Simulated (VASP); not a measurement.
# CeBS2 (R-3m) in VASP: further runs, part 2 of 2

VASP 6.6.1. The steps go on from the part before.

## (4) Single point, LDA

INCAR

```
  PREC = Accurate
  ENCUT = 520
  EDIFF = 1E-7
  ISMEAR = -5
  SIGMA = 0.1
  LREAL = F
  LASPH = T
  NELM = 100
  ALGO = Fast
  ISIF = 2
  LWAVE = F
  LCHARG = F
  NBANDS = 22
```

KPOINTS

```
regular mesh
0
Gamma
  6 6 6
```

POSCAR

```
CeBS2
1.0
    3.8209214700      0.0000000000      0.0000000000
   -1.9104602300      3.3090167600      0.0000000000
    0.0000000000     -2.2060074500      6.4976678700
Ce B S
1 1 2
Direct
    0.5000000000      0.0000000000      0.5000000000
    0.0000000000      0.0000000000      0.0000000000
    0.2414600000      0.4829200000      0.7243800000
    0.7585400000      0.5170800000      0.2756200000
```

Potentials or basis: VASP PAW LDA potentials, release 64 (Ce, B, S).

On the command line:

```console
$ cat potpaw_LDA.64/Ce/POTCAR potpaw_LDA.64/B/POTCAR potpaw_LDA.64/S/POTCAR > POTCAR
$ mpirun -np 1 vasp_std > vasp.out
```

OUTCAR:

```text
PREC = Accurate
   ENCUT = 520
   EDIFF = 1E-7
   ISMEAR = -5
   LREAL = F
   LASPH = T
   NELM = 100
   ISIF = 2

 ion  position               nearest neighbor table
   1  0.500  0.000  0.500-   4 2.64   3 2.64   4 2.64   3 2.64   3 2.64   4 2.64
   2  0.000  0.000  0.000-
   3  0.241  0.483  0.724-   1 2.64   1 2.64   1 2.64
   4  0.759  0.517  0.276-   1 2.64   1 2.64   1 2.64

  LATTYP: Found a trigonal (rhomboedric) cell.
 ALAT       =     6.8619353406
 COS(alpha) =     0.8449708834

  Lattice vectors:

 A1 = (   0.0000000000,  -2.2060074500,   6.4976678700)
 A2 = (   1.9104612400,   1.1030093100,   6.4976678700)
 A3 = (  -1.9104602300,   1.1030093100,   6.4976678700)

Analysis of symmetry for initial positions (statically):
=====================================================================
 Subroutine PRICEL returns:
 Original cell was already a primitive cell.

 Routine SETGRP: Setting up the symmetry group for a
 trigonal (rhombohedral) supercell.

 Subroutine GETGRP returns: Found 12 space group operations
 (whereof 12 operations were pure point group operations)
 out of a pool of 12 trial point group operations.

The static configuration has the point symmetry D_3d.

Analysis of symmetry for dynamics (positions and initial velocities):
=====================================================================
 Subroutine PRICEL returns:
 Original cell was already a primitive cell.

 Routine SETGRP: Setting up the symmetry group for a
 trigonal (rhombohedral) supercell.

 Subroutine GETGRP returns: Found 12 space group operations
 (whereof 12 operations were pure point group operations)
 out of a pool of 12 trial point group operations.

The dynamic configuration has the point symmetry D_3d.

 Subroutine INISYM returns: Found 12 space group operations
 (whereof 12 operations are pure point group operations),
 and found     1 'primitive' translations

[... 116 lines left out ...]
   EFERMI_NEDOS =   21; number of points for ismear=-14 and -15
   IALGO  =     68    algorithm
   IMIX   =      4    mixing-type and parameters
     AMIX     =   0.40;   BMIX     =  1.00
     AMIX_MAG =   1.60;   BMIX_MAG =  1.00
  volume/ion in A,a.u.               =      20.54       138.60
  Fermi-wavevector in a.u.,A,eV,Ry     =   1.129764  2.134945 17.366036  1.276368
  Thomas-Fermi vector in A             =   2.266459
   LORBIT       =      0    0 simple, 1 ext, 2 COOP (PROOUT), +10 PAW based schemes
   GGA     = CA    functional components
   LHFCALC =     F    Hartree Fock is set to
   AEXX    =    0.0000 exact exchange contribution
   IVDW    =     0    specifies the selected vdW correction
   LEPSILON=     F    determine dielectric tensor
   LRPA    =     F    only Hartree local field effects (RPA)
 non-spin polarized calculation
 RMM-DIIS sequential band-by-band and
 Fermi weights with tetrahedron method with Bloechl corrections
  energy-cutoff  :      520.00
  volume of cell :       82.15
 maximum number of plane-waves:      2231
   NGX = 15   NGY = 15   NGZ = 25

 number of electron      27.0000000 magnetization

 Free energy of the ion-electron system (eV)
  ---------------------------------------------------
  ext. energy  EPLUGINS =         0.00000000
  ---------------------------------------------------
  free energy    TOTEN  =       -23.65817905 eV

  energy without entropy =      -23.65817905  energy(sigma->0) =      -23.65817905

 E-fermi :   6.0360     XC(G=0): -10.2361

 val. band max:        6.0418184987   @ k =   0.1667   0.0000   0.3333
 cond. band min:       6.0185375238   @ k =   0.1667   0.1667   0.0000
 fundamental gap:     -0.0232809749
 Fermi energy:         6.0360068215

 k-point     1 :       0.0000    0.0000    0.0000
  band No.  band energies     occupation
      1     -28.4379      2.00000
      2     -12.1851      2.00000
      3     -11.0852      2.00000
      4     -11.0852      2.00000
      5      -7.7305      2.00000
      6      -5.8327      2.00000
[... 589 lines left out ...]
     21       7.3094      0.00000
     22       7.7720      0.00000

 [... further k-points ...]
[... 5 lines left out ...]
  --------------------------------------------------------------------------------------
  -------------------------------------------------------------------------------------
  Total        3.4658262      3.4658298      0.2052431      0.0000005      0.0000001      0.0000000
  in kB       67.5916081     67.5916776      4.0027144      0.0000103      0.0000023      0.0000002
  external PRESSURE =      46.3953334 kB  Pullay stress =       0.0000000 kB

 VOLUME and BASIS-vectors are now :
 -----------------------------------------------------------------------------
  energy-cutoff  :      520.00
  volume of cell :       82.15
      direct lattice vectors                 reciprocal lattice vectors
     3.820921470  0.000000000  0.000000000     0.261716973  0.151102247  0.051300357
    -1.910460230  3.309016760  0.000000000     0.000000000  0.302204574  0.102600741
     0.000000000 -2.206007450  6.497667870     0.000000000  0.000000000  0.153901372

 POSITION                                       TOTAL-FORCE (eV/Angst)
 -----------------------------------------------------------------------------------
      1.91046     -1.10300      3.24883         0.000000      0.000000      0.000000
      0.00000      0.00000      0.00000        -0.000000      0.000000      0.000000
      0.00000      0.00000      4.70678         0.000000      0.000001      1.572779
      1.91046      1.10301      1.79089        -0.000000     -0.000001     -1.572779
 -----------------------------------------------------------------------------------
    total drift:                               -0.000000     -0.000000      0.000000

  FREE ENERGIE OF THE ION-ELECTRON SYSTEM (eV)
  ---------------------------------------------------
  free  energy   TOTEN  =       -23.6581790546 eV

  energy  without entropy=      -23.6581790546  energy(sigma->0) =      -23.65817905
```

OSZICAR:

```text
N       E                     dE             d eps       ncg     rms          rms(c)
DAV:   1     0.199539191629E+03    0.19954E+03   -0.11486E+04  1408   0.123E+03
DAV:   2     0.816254088849E+01   -0.19138E+03   -0.16820E+03  1792   0.242E+02
DAV:   3    -0.240710637708E+02   -0.32234E+02   -0.30864E+02  1754   0.104E+02
[... 41 lines left out ...]
RMM:  45    -0.236581785588E+02   -0.17750E-06   -0.17384E-06  1082   0.313E-03    0.524E-03
RMM:  46    -0.236581787033E+02   -0.14448E-06   -0.14103E-06  1051   0.286E-03    0.583E-03
RMM:  47    -0.236581788393E+02   -0.13604E-06   -0.13193E-06  1008   0.263E-03    0.578E-03
RMM:  48    -0.236581789548E+02   -0.11544E-06   -0.11602E-06   984   0.242E-03    0.618E-03
RMM:  49    -0.236581790546E+02   -0.99814E-07   -0.98776E-07   953   0.218E-03
   1 F= -.23658179E+02 E0= -.23658179E+02  d E =0.000000E+00
```

stdout:

```text
POSCAR found type information on POSCAR CeB S
 POSCAR found :  3 types and       4 ions
 scaLAPACK will be used
 LDA part: xc-table for (Slater(with rela. corr.)+CA(PZ))
 , standard interpolation
[... 45 lines left out ...]
|           W    W  A    A  R    R  N    N  II  N    N   GGGG   !!!           |
|                                                                             |
|     Tetrahedron method does not include variations of the Fermi             |
|     occupations, so forces and stress will be inaccurate. We suggest        |
|     using a different smearing scheme ISMEAR = 1 or 2 for metals in         |
|     relaxations.                                                            |
|                                                                             |
 -----------------------------------------------------------------------------
```

Run time: 93 s. Hardware: 1 thread of Intel Xeon 6975P-C (Granite Rapids), shared host; peak memory 0.23 GiB.

Results:

| Quantity | Value |
| --- | --- |
| Free energy | -23.6582 eV |
| Pressure | 4.6 GPa |
| Largest force | 1.573 eV/Å |
| Band gap on the k mesh | zero (an odd number of electrons rules out a gap without spin polarisation) |

Forces on the atoms (eV/Å):
```
Ce   0.000  0.000  0.000
B    0.000  0.000  0.000
S    0.000  0.000  1.573
S    0.000  0.000 -1.573
```

Levels at points of the mesh, in eV from the Fermi level:
```
           k point  band 9  band 10  band 11  band 12  band 13  band 14  band 15  band 16  band 17  band 18
(0.00, 0.00, 0.00)   -4.19    -3.33    -2.61    -2.61    -2.52     0.16     0.35     0.35     0.66     0.85
(0.50, 0.00, 0.00)   -4.88    -4.24    -2.63    -2.47    -1.43     0.21     0.22     0.39     0.44     0.47
(0.00, 0.50, 0.00)   -3.96    -3.71    -3.52    -3.06    -2.97     0.06     0.18     0.27     0.30     0.38
(0.00, 0.00, 0.50)   -4.19    -4.19    -2.55    -2.55    -1.16     0.14     0.38     0.38     0.66     1.15
```

Caveat: the cell stands under pressure; spin-orbit coupling is left out, which moves the levels of the heavy elements; the run has no spin polarisation; semilocal functionals describe open f shells poorly, which spoils levels, moments and volumes; forces of over 1 eV/Å act on the atoms, so gaps and moduli don't describe the material at rest; tetrahedron occupations give inexact forces and stress in metals. With open d or f shells a metallic result of LDA can be an artefact of self-interaction; +U or a hybrid may open a gap.

## (5) Single point, LDA

INCAR

```
ALGO = Fast
EDIFF = 1E-7
ENCUT = 520
ISIF = 2
ISMEAR = -1
LASPH = True
LCHARG = False
LREAL = False
LWAVE = False
NBANDS = 22
NELM = 100
PREC = Accurate
SIGMA = 0.1
```

KPOINTS

```
k-points
0
Gamma
  6 6 6
```

POSCAR is that of step 4.

On the command line:

```console
$ cat potpaw_LDA.64/Ce/POTCAR potpaw_LDA.64/B/POTCAR potpaw_LDA.64/S/POTCAR > POTCAR
$ mpirun -np 1 vasp_std > vasp.out
```

Wall time 94 s (1 thread of Intel Xeon 6975P-C (Granite Rapids), shared host); peak memory 0.22 GiB.

Results (log left out):

```yaml
Free_energy: -23.7855 eV
Pressure: 5.2 GPa
Largest_force: 1.629 eV/Å
Band_gap_on_the_k_mesh: zero (an odd number of electrons rules out a gap without spin polarisation)
```

Forces in eV/Å, atoms in the order of the input:
```
Ce   0.000  0.000  0.000
B    0.000  0.000  0.000
S    0.000  0.000  1.629
S    0.000  0.000 -1.629
```

Stress tensor (GPa, compression positive):
```
7.40 0.00 0.00
0.00 7.40 0.00
0.00 0.00 0.85
```

Levels at points of the mesh, in eV from the Fermi level:
```tsv
k point	band 11	band 12	band 13	band 14	band 15	band 16
(0.00, 0.00, 0.00)	-2.60	-2.60	-2.52	0.26	0.46	0.46
(0.50, 0.00, 0.00)	-2.62	-2.46	-1.41	0.31	0.33	0.50
(0.00, 0.50, 0.00)	-3.52	-3.07	-2.96	0.14	0.27	0.30
(0.00, 0.00, 0.50)	-2.54	-2.54	-1.14	0.24	0.49	0.49
```

Caveat: the cell stands under pressure; spin-orbit coupling is left out, which moves the levels of the heavy elements; the run has no spin polarisation; semilocal functionals describe open f shells poorly, which spoils levels, moments and volumes; forces of over 1 eV/Å act on the atoms, so gaps and moduli don't describe the material at rest.

## (6) The runs side by side

| spin | smearing | further INCAR settings | gap on the mesh (eV) | pressure (GPa) | largest force (eV/Å) |
| --- | --- | --- | --- | --- | --- |
| off | fermi-dirac 0.1 eV | ALGO = Fast; EDIFF = 1e-07; NBANDS = 22 | none | 5.2 | 1.63 |
| collinear, ferromagnetic start | fermi-dirac 0.1 eV | ALGO = Fast; EDIFF = 1e-06; NBANDS = 26 | none | 5.2 | 1.63 |
| off | tetrahedron | ALGO = Fast; EDIFF = 1e-07; NBANDS = 22 | none | 4.6 | 1.57 |

Alike in all rows: task single point; level LDA; potentials or basis VASP PAW LDA potentials, release 64 (Ce, B, S); cell as given; k mesh 6 × 6 × 6; cutoff (eV) 520.

Caveats: the cell stands under pressure; spin-orbit coupling is left out, which moves the levels of the heavy elements; semilocal functionals describe open f shells poorly, which spoils levels, moments and volumes; forces of over 1 eV/Å act on the atoms, so gaps and moduli don't describe the material at rest; the magnetic or orbital state may not be the lowest (at least some runs); tetrahedron occupations give inexact forces and stress in metals (at least some runs).

Absolute energies hang on the potentials; compare differences alone.
